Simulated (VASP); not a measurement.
# PdRu3Pt (Pm-3m) in VASP: single point with PBE

Aim: the single point of PdRu3Pt with PBE.

All numbers are computed with VASP 6.6.1; they aren't measurements. Logs are shortened: lines on timing, memory, paths and dates and some standing lists are left out, and cuts for length are marked.

## Step 1: The cell of the first run

The structure is cubic, space group Pm-3m (No. 221). Conventional cell: a = 4.125 Å, b = 4.125 Å, c = 4.125 Å, α = 90.00°, β = 90.00°, γ = 90.00°. Ru (site symmetry 4/mmm) has 2 Pd at 2.06 Å within 2.7 Å. Within 2.7 Å of Pd (site symmetry m-3m) lie 6 Ru at 2.06 Å. Within 3.8 Å of Pt (site symmetry m-3m) lie 12 Ru at 2.92 Å and 8 Pd at 3.57 Å.

The cell was generated, and may not be a known phase.

## Step 2: Single point, PBE

Contents of INCAR:

```
SYSTEM = PdRu3Pt
ALGO     = Normal         ! electronic algorithm
EDIFF    = 1E-6           ! SCF threshold, eV
ENCUT    = 500            ! plane-wave cutoff, eV
GGA      = PE             ! functional
GGA_COMPAT= .FALSE.      
ISIF     = 2              ! what is computed and relaxed
ISMEAR   = 0              ! smearing method
LASPH    = .TRUE.         ! aspherical terms in the spheres
LCHARG   = .FALSE.        ! write CHGCAR
LREAL    = .FALSE.        ! projectors in reciprocal space
LWAVE    = .FALSE.        ! write WAVECAR
NBANDS   = 39             ! bands
NELM     = 120            ! most SCF steps
PREC     = Accurate       ! precision mode
SIGMA    = 0.1            ! smearing width, eV
```

Contents of KPOINTS:

```
k-points
0
G
  4 4 4
  0 0 0
```

Contents of POSCAR:

```
PdRu3Pt
1.0
    4.1248591800      0.0000000000      0.0000000000
    0.0000000000      4.1248591800      0.0000000000
    0.0000000000      0.0000000000      4.1248591800
Ru Pd Pt
3 1 1
Direct
    0.0000000000      0.5000000000      0.5000000000
    0.5000000000      0.5000000000      0.0000000000
    0.5000000000      0.0000000000      0.5000000000
    0.5000000000      0.5000000000      0.5000000000
    0.0000000000      0.0000000000      0.0000000000
```

Potentials or basis: VASP PAW PBE potentials, release 64 (Ru_pv, Pd, Pt).

The run is started by

```
cat potpaw_PBE.64/Ru_pv/POTCAR potpaw_PBE.64/Pd/POTCAR potpaw_PBE.64/Pt/POTCAR > POTCAR
mpirun -np 1 vasp_std > vasp.out
```

OUTCAR:

```text
SYSTEM = PdRu3Pt
   EDIFF = 1E-6
   ENCUT = 500
   GGA = PE
   ISIF = 2
   ISMEAR = 0
   LASPH = .TRUE.
   LREAL = .FALSE.
   NELM = 120
   PREC = Accurate

 ion  position               nearest neighbor table
   1  0.000  0.500  0.500-   4 2.06   4 2.06   2 2.92   5 2.92   2 2.92   5 2.92   3 2.92   5 2.92
                             5 2.92   2 2.92   3 2.92   3 2.92   2 2.92   3 2.92
   2  0.500  0.500  0.000-   4 2.06   4 2.06   1 2.92   5 2.92   1 2.92   3 2.92   3 2.92   3 2.92
                             5 2.92   3 2.92   1 2.92   5 2.92   1 2.92   5 2.92
   3  0.500  0.000  0.500-   4 2.06   4 2.06   1 2.92   5 2.92   2 2.92   5 2.92   1 2.92   2 2.92
                             2 2.92   2 2.92   1 2.92   5 2.92   5 2.92   1 2.92
   4  0.500  0.500  0.500-   1 2.06   2 2.06   3 2.06   2 2.06   3 2.06   1 2.06
   5  0.000  0.000  0.000-   1 2.92   2 2.92   3 2.92   1 2.92   3 2.92   1 2.92   2 2.92   1 2.92
                             2 2.92   3 2.92   3 2.92   2 2.92

  LATTYP: Found a simple cubic cell.
 ALAT       =     4.1248591800

  Lattice vectors:

 A1 = (   4.1248591800,   0.0000000000,   0.0000000000)
 A2 = (   0.0000000000,   4.1248591800,   0.0000000000)
 A3 = (   0.0000000000,   0.0000000000,   4.1248591800)

Analysis of symmetry for initial positions (statically):
=====================================================================
 Subroutine PRICEL returns:
 Original cell was already a primitive cell.

 Routine SETGRP: Setting up the symmetry group for a
 simple cubic supercell.

 Subroutine GETGRP returns: Found 48 space group operations
 (whereof 48 operations were pure point group operations)
 out of a pool of 48 trial point group operations.

The static configuration has the point symmetry O_h .

Analysis of symmetry for dynamics (positions and initial velocities):
=====================================================================
 Subroutine PRICEL returns:
 Original cell was already a primitive cell.

 Routine SETGRP: Setting up the symmetry group for a
 simple cubic supercell.

 Subroutine GETGRP returns: Found 48 space group operations
 (whereof 48 operations were pure point group operations)
 out of a pool of 48 trial point group operations.

The dynamic configuration has the point symmetry O_h .

 Subroutine INISYM returns: Found 48 space group operations
 (whereof 48 operations are pure point group operations),
 and found     1 'primitive' translations

----------------------------------------------------------------------------------------

                                     Primitive cell

  volume of cell :      70.1823

  direct lattice vectors                    reciprocal lattice vectors
     4.124859180  0.000000000  0.000000000     0.242432519  0.000000000  0.000000000
     0.000000000  4.124859180  0.000000000     0.000000000  0.242432519  0.000000000
     0.000000000  0.000000000  4.124859180     0.000000000  0.000000000  0.242432519

  length of vectors
     4.124859180  4.124859180  4.124859180     0.242432519  0.242432519  0.242432519

  position of ions in fractional coordinates (direct lattice)
     0.000000000  0.500000000  0.500000000
     0.500000000  0.500000000  0.000000000
     0.500000000  0.000000000  0.500000000
     0.500000000  0.500000000  0.500000000
     0.000000000  0.000000000  0.000000000

  ion indices of the primitive-cell ions
   primitive index   ion index
                 1           1
                 2           2
                 3           3
                 4           4
                 5           5

----------------------------------------------------------------------------------------

 KPOINTS: k-points

Automatic generation of k-mesh.
 Grid dimensions read from file:
 generate k-points for:    4    4    4

 Generating k-lattice:

  Cartesian coordinates                     Fractional coordinates (reciprocal lattice)
     0.060608130  0.000000000  0.000000000     0.250000000  0.000000000  0.000000000
     0.000000000  0.060608130  0.000000000     0.000000000  0.250000000  0.000000000
     0.000000000  0.000000000  0.060608130     0.000000000  0.000000000  0.250000000

  Length of vectors
     0.060608130  0.060608130  0.060608130

  Shift w.r.t. Gamma in fractional coordinates (k-lattice)
     0.000000000  0.000000000  0.000000000

 Subroutine IBZKPT returns following result:
 ===========================================

 Found     10 irreducible k-points:

 Following reciprocal coordinates:
            Coordinates               Weight
  0.000000  0.000000  0.000000      1.000000
  0.250000  0.000000  0.000000      6.000000
  0.500000  0.000000  0.000000      3.000000
  0.250000  0.250000  0.000000     12.000000
  0.500000  0.250000  0.000000     12.000000
  0.500000  0.500000  0.000000      3.000000
  0.250000  0.250000  0.250000      8.000000
  0.500000  0.250000  0.250000     12.000000
  0.500000  0.500000  0.250000      6.000000
  0.500000  0.500000  0.500000      1.000000
   k-points           NKPTS =     10   k-points in BZ     NKDIM =     10   number of bands    NBANDS=     39
   number of dos      NEDOS =    301   number of ions     NIONS =      5
   total plane-waves  NPLWV =  27000
   dimension x,y,z NGX =    30 NGY =   30 NGZ =   30
   dimension x,y,z NGXF=    60 NGYF=   60 NGZF=   60
   ions per type =               3   1   1
   NGX,Y,Z   is equivalent  to a cutoff of  12.09, 12.09, 12.09 a.u.
   NGXF,Y,Z  is equivalent  to a cutoff of  24.18, 24.18, 24.18 a.u.
 SYSTEM =  PdRu3Pt
   PREC   = accura    normal or accurate (medium, high low for compatibility)
   ISTART =      0    job   : 0-new  1-cont  2-samecut
   ICHARG =      2    charge: 1-file 2-atom 10-const
   ISPIN  =      1    spin polarized calculation?
   LNONCOLLINEAR =      F non collinear calculations
   LSORBIT =      F    spin-orbit coupling
   LASPH  =      T    aspherical Exc in radial PAW
   ENCUT  =  500.0 eV  36.75 Ry    6.06 a.u.   7.52  7.52  7.52*2*pi/ulx,y,z
   NELM   =    120;   NELMIN=  2; NELMDL= -5     # of ELM steps
   EDIFF  = 0.1E-05   stopping-criterion for ELM
   LREAL  =      F    real-space projection
   EDIFFG = 0.1E-04   stopping-criterion for IOM
   NSW    =      0    number of steps for IOM
   IBRION =     -1    ionic relax: 0-MD 1-quasi-New 2-CG
   NFREE  =      0    steps in history (QN), initial steepest desc. (CG)
   ISIF   =      2    stress and relaxation
   ISYM   =      2    0-nonsym 1-usesym 2-fastsym
   POTIM  = 0.5000    time-step for ionic-motion
   TEBEG  =    0.0;   TEEND  =   0.0 temperature during run
   PSTRESS=    0.0 pullay stress
   NELECT =      62.0000    total number of electrons
   NUPDOWN=      -1.0000    fix difference up-down
   EMIN   =  10.00;   EMAX   =-10.00  energy-range for DOS
   EFERMI =   0.00;   METHOD = LEGACY
   ISMEAR =     0;   SIGMA  =   0.10  broadening in eV -4-tet -1-fermi 0-gaus
   EFERMI_NEDOS =   21; number of points for ismear=-14 and -15
   IALGO  =     38    algorithm
   IMIX   =      4    mixing-type and parameters
     AMIX     =   0.40;   BMIX     =  1.00
     AMIX_MAG =   1.60;   BMIX_MAG =  1.00
  volume/ion in A,a.u.               =      14.04        94.72
  Fermi-wavevector in a.u.,A,eV,Ry     =   1.570831  2.968441 33.572533  2.467512
  Thomas-Fermi vector in A             =   2.672506
   LORBIT       =      0    0 simple, 1 ext, 2 COOP (PROOUT), +10 PAW based schemes
   GGA     = PE    functional components
   LHFCALC =     F    Hartree Fock is set to
   AEXX    =    0.0000 exact exchange contribution
   IVDW    =     0    specifies the selected vdW correction
   LEPSILON=     F    determine dielectric tensor
   LRPA    =     F    only Hartree local field effects (RPA)
 non-spin polarized calculation
 Gauss-broadening in eV      SIGMA  =   0.10
  energy-cutoff  :      500.00
  volume of cell :       70.18
 maximum number of plane-waves:      1800
   NGX = 15   NGY = 15   NGZ = 15

 number of electron      61.9999998 magnetization

 Free energy of the ion-electron system (eV)
  ---------------------------------------------------
  ext. energy  EPLUGINS =         0.00000000
  ---------------------------------------------------
  free energy    TOTEN  =       -21.85732415 eV

  energy without entropy =      -21.79771989  energy(sigma->0) =      -21.82752202

 E-fermi :  12.4340     XC(G=0): -13.6333

 val. band max:       12.4097767809   @ k =   0.2500   0.2500   0.0000
 cond. band min:      12.4970895223   @ k =   0.5000   0.2500   0.2500
 fundamental gap:      0.0873127414
 Fermi energy:        12.4340377789

 k-point     1 :       0.0000    0.0000    0.0000
  band No.  band energies     occupation
      1     -31.3018      2.00000
      2     -31.3018      2.00000
      3     -31.3018      2.00000
      4     -30.3465      2.00000
      5     -30.3465      2.00000
      6     -30.3465      2.00000
[... 31 lines left out ...]
     38      15.8057      0.00000
     39      19.8884      0.00000

 k-point     2 :       0.2500    0.0000    0.0000
  band No.  band energies     occupation
      1     -31.4397      2.00000
      2     -31.2980      2.00000
      3     -31.2980      2.00000
      4     -30.3589      2.00000
      5     -30.3483      2.00000
      6     -30.3483      2.00000
[... 31 lines left out ...]
     38      16.4484      0.00000
     39      19.6087      0.00000

 k-point     3 :       0.5000    0.0000    0.0000
  band No.  band energies     occupation
      1     -31.5774      2.00000
      2     -31.2941      2.00000
      3     -31.2941      2.00000
      4     -30.3690      2.00000
      5     -30.3516      2.00000
      6     -30.3516      2.00000
[... 244 lines left out ...]
 k-point     9 :       0.5000    0.5000    0.2500
  band No.  band energies     occupation
      1     -31.6707      2.00000
      2     -31.5046      2.00000
      3     -31.4105      2.00000
      4     -30.5040      2.00000
      5     -30.4569      2.00000
      6     -30.4569      2.00000
[... 31 lines left out ...]
     38      14.0298      0.00000
     39      18.9540      0.00000

 k-point    10 :       0.5000    0.5000    0.5000
  band No.  band energies     occupation
      1     -31.7202      2.00000
      2     -31.5044      2.00000
      3     -31.5044      2.00000
      4     -30.5029      2.00000
      5     -30.5029      2.00000
      6     -30.5029      2.00000
[... 31 lines left out ...]
     38      13.1352      0.00000
     39      17.0926      0.00000

------------------------ aborting loop because EDIFF is reached ----------------------------------------

  FORCE on cell =-STRESS in cart. coord.  units (eV):
  Direction    XX          YY          ZZ          XY          YZ          ZX
  --------------------------------------------------------------------------------------
  -------------------------------------------------------------------------------------
  Total       43.2755665     43.2755665     43.2755665     -0.0000000      0.0000000     -0.0000000
  in kB      987.9295229    987.9295229    987.9295229     -0.0000000      0.0000000     -0.0000000
  external PRESSURE =     987.9295229 kB  Pullay stress =       0.0000000 kB

 VOLUME and BASIS-vectors are now :
 -----------------------------------------------------------------------------
  energy-cutoff  :      500.00
  volume of cell :       70.18
      direct lattice vectors                 reciprocal lattice vectors
     4.124859180  0.000000000  0.000000000     0.242432519  0.000000000  0.000000000
     0.000000000  4.124859180  0.000000000     0.000000000  0.242432519  0.000000000
     0.000000000  0.000000000  4.124859180     0.000000000  0.000000000  0.242432519

 POSITION                                       TOTAL-FORCE (eV/Angst)
 -----------------------------------------------------------------------------------
      0.00000      2.06243      2.06243         0.000000      0.000000      0.000000
      2.06243      2.06243      0.00000         0.000000      0.000000      0.000000
      2.06243      0.00000      2.06243         0.000000      0.000000      0.000000
      2.06243      2.06243      2.06243         0.000000      0.000000      0.000000
      0.00000      0.00000      0.00000         0.000000      0.000000      0.000000
 -----------------------------------------------------------------------------------
    total drift:                                0.000000      0.000000     -0.000000

  FREE ENERGIE OF THE ION-ELECTRON SYSTEM (eV)
  ---------------------------------------------------
  free  energy   TOTEN  =       -21.8573241464 eV

  energy  without entropy=      -21.7977198871  energy(sigma->0) =      -21.82752202
```

Run time: 28 s. Hardware: 1 thread of Intel Xeon 8481C, shared host; peak memory 0.18 GiB.

What came out:

```
Free energy            : -21.8573 eV
Pressure               : 98.8 GPa
Band gap on the k mesh : zero (bands 31 and 32 overlap by 1.38 eV)
```

Levels at points of the mesh, in eV from the Fermi level:
```tsv
k point	band 28	band 29	band 30	band 31	band 32	band 33	band 34	band 35
(0.00, 0.00, 0.00)	0.35	0.35	0.75	0.80	0.80	0.80	1.37	1.37
(0.50, 0.00, 0.00)	-1.04	-0.77	-0.49	0.09	0.20	0.20	0.43	0.59
(0.50, 0.50, 0.00)	-2.30	-2.04	-1.54	-1.20	-0.58	0.39	0.39	1.67
(0.50, 0.50, 0.50)	-0.78	-0.78	-0.59	0.19	0.19	0.19	0.42	0.42
```

Caveat: the k points lie up to 0.38 Å⁻¹ apart, too coarse for converged energies and pressures of a metal; spin-orbit coupling is left out, which moves the levels of the heavy elements.

The gap in the log of VASP goes by the Fermi energy; the results here count the filled bands.